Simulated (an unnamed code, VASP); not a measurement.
# Te2Mo in VASP and in the unnamed code

```
CELL_PARAMETERS angstrom
3.56023 0.00000 0.00000
-1.78012 3.08325 0.00000
0.00000 0.00000 17.52406
ATOMIC_POSITIONS crystal
Te 0.32416 0.64832 0.90067
Te 0.32416 0.64832 0.10496
Mo 0.00000 0.00000 0.00000
```

Change from the starting cell: all Te atoms moved +0.075 Å, as atom 1 towards its neighbour atom 3 (Mo) at 2.726 Å.

Alike in both runs: task single point; functional r2SCAN; k mesh 12 × 12 × 2; occupations gaussian, width 0.05 eV; no spin polarisation.

|  | VASP | unnamed code |
| --- | --- | --- |
| version | VASP 6.6.1 | unnamed code |
| potentials or method | VASP PAW PBE potentials, release 64 (Te, Mo_sv) | scalar-relativistic, plane waves, PAW |
| plane-wave cutoff (eV) | 520 | 500 |
| valence electrons in the cell | 26 | 46 |

```csv
,VASP,unnamed code,unnamed code less VASP
gap on the k mesh at the Fermi level (eV),1.13,1.13,-0.001
least direct gap on the mesh (eV),1.13,1.13,-0.001
rms of the force components (eV/Å),0.560,0.559,-0.0013
```

VASP's potentials were made for PBE, not for r2SCAN. Atom by atom the forces differ by 0.013 eV/Å (rms over components). With one functional, cell and mesh, what is left measures potentials, basis and numerics. VASP's potentials hold 26 valence electrons a cell and the unnamed code's 46, so a difference there can come from the potentials and not from the codes. The unnamed code's warnings: xc potential rough in thin density.

Spin-orbit coupling is off throughout.

Run times:

- unnamed code: 44 s of wall time on 1 thread of an Intel Xeon 6975P-C (Granite Rapids), started by `dft run input.yaml --threads 1 --pin off --max-ram 2560MiB --backend cpu --events-out ev --progress --plain --runs-dir out`.

Each run was timed once on a host shared with other jobs, which can slow it. A run may also have computed things that aren't shown. The unnamed code was a development build. These times show the scale of the cost.
